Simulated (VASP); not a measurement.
The system is Cr.

```xyz
1
Lattice="-1.4420 1.4420 1.4420 1.4420 -1.4420 1.4420 1.4420 1.4420 -1.4420" Properties=species:S:1:pos:R:3 pbc="T T T"
Cr    0.0000    0.0000    0.0000
```

Base run:

```yaml
Program: VASP 6.6.1
Functional: PBE
Potentials_or_basis: VASP PAW PBE potentials, release 64 (Cr_pv)
Cutoff: 500 eV
k_mesh: 13 × 13 × 13
Occupations: fermi-dirac, width 0.05 eV
Spin: collinear spin, ferromagnetic start
Starting_moments: "[3.42] μB"
Fixed_moment: 3.6 μB
```

Its results: pressure 67.5 GPa; site moments Cr +3.33 μB.

Task: The run is repeated on the same cell with these changes: fixed moment from 3.6 μB to 2.4 μB; moments at the start from [3.42] to [2.31]. What comes out?

Result: Pressure 29.4 GPa; site moments Cr +2.23 μB.

Caveats: the cell stands under pressure; the total moment is fixed, so each spin has its own Fermi level and the state may be an excited one.

Of two timed runs behind this (PBE single point), the shorter needed 21 s of wall time and the longer 23 s, on one MPI rank of Intel Xeon (Emerald Rapids). Launch command: `mpirun -np 1 vasp_std > vasp.out`. The hosts were shared, so the times are rough.
